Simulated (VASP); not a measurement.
**O: single point with r2SCAN**

O:

```xyz
2
Lattice="0.0000 2.2313 2.2313 2.2313 0.0000 2.2313 2.2313 2.2313 0.0000" Properties=species:S:1:pos:R:3 pbc="T T T"
O     0.0000    0.0000    0.0000
O     1.1157    1.1157    1.1157
```

```json
{
  "Program": "VASP 6.6.1",
  "Task": "single point",
  "Functional": "r2SCAN",
  "Potentials or basis": "VASP PAW PBE potentials, release 64 (O)",
  "Cutoff": "520 eV",
  "k mesh": "13 × 13 × 13",
  "Occupations": "fermi-dirac, width 0.1 eV",
  "Spin": "no spin polarisation"
}
```

```
Pressure               : -8.8 GPa
Band gap on the k mesh : zero (bands 6 and 7 overlap by 1.04 eV)
```

Levels at points of the mesh, in eV from the Fermi level:
```csv
k point,band 3,band 4,band 5,band 6,band 7,band 8,band 9,band 10
"(0.00, 0.00, 0.00)",-3.75,-3.75,-3.75,-0.61,-0.61,-0.61,10.04,24.15
```

Run time: 62 s on 1 thread of Intel(R) Xeon(R) Processor (Emerald Rapids), on a shared host, peak memory 0.14 GiB.

Caveat: the cell stands under tension; the PAW data sets were made with another functional, which shifts forces and pressure a little.
